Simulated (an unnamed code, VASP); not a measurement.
**Two plane-wave programs on YH2W**

```
Y H W
1.0
     1.64043    0.94710    5.77254
    -1.64043    0.94710    5.77254
     0.00000   -1.89420    5.77254
Y H W
1 2 1
Cartesian
  0.0000 0.0000 0.0000
  0.0000 0.0000 3.8445
  0.0000 0.0000 13.4731
  0.0000 0.0000 8.6588
```

Alike in both runs: task relaxation of cell and atoms; functional r2SCAN; k mesh 6 × 6 × 6; occupations gaussian, width 0.1 eV; no spin polarisation.

```csv
,VASP,unnamed code
version,VASP 6.6.1,unnamed code
potentials or method,"VASP PAW PBE potentials, release 64 (Y_sv, H, W_sv)","scalar-relativistic, plane waves, PAW"
plane-wave cutoff (eV),600,500
valence electrons in the cell,27,27
```

The unnamed code gave:

| Property | Result |
| --- | --- |
| gap on the k mesh at the Fermi level, each at its own relaxed structure (eV) | none |
| relaxed volume (Å³/atom) | 11.44 |
| relaxed length of the cell vector where the two differ most in proportion (Å) | 5.434 |

**Question.** Estimate VASP's values.

**Answer.** gap on the k mesh at the Fermi level, each at its own relaxed structure (eV): none; relaxed volume (Å³/atom): 11.41; relaxed length of the cell vector where the two differ most in proportion (Å): 5.428.

VASP's potentials were made for PBE, not for r2SCAN. A gap of «none» marks a metal or a gap that the smearing closes.

The k mesh is coarse, so the values compare programs but aren't converged. Neither program's run includes spin-orbit coupling. Noted on VASP's run: the volume moved by over 15 %.

Cost of the runs:

- unnamed code: 51 s of wall time on 1 thread of an Arm Neoverse V2, started by `dft run input.yaml --threads 1 --pin off --max-ram 2560MiB --backend cpu --events-out ev --progress --plain --runs-dir out`.

Each time is that of a single run on a host shared with other jobs, which can slow it. The unnamed code's time covers its whole relaxation, of 8 steps. The unnamed code was a development build. These times show the scale of the cost.
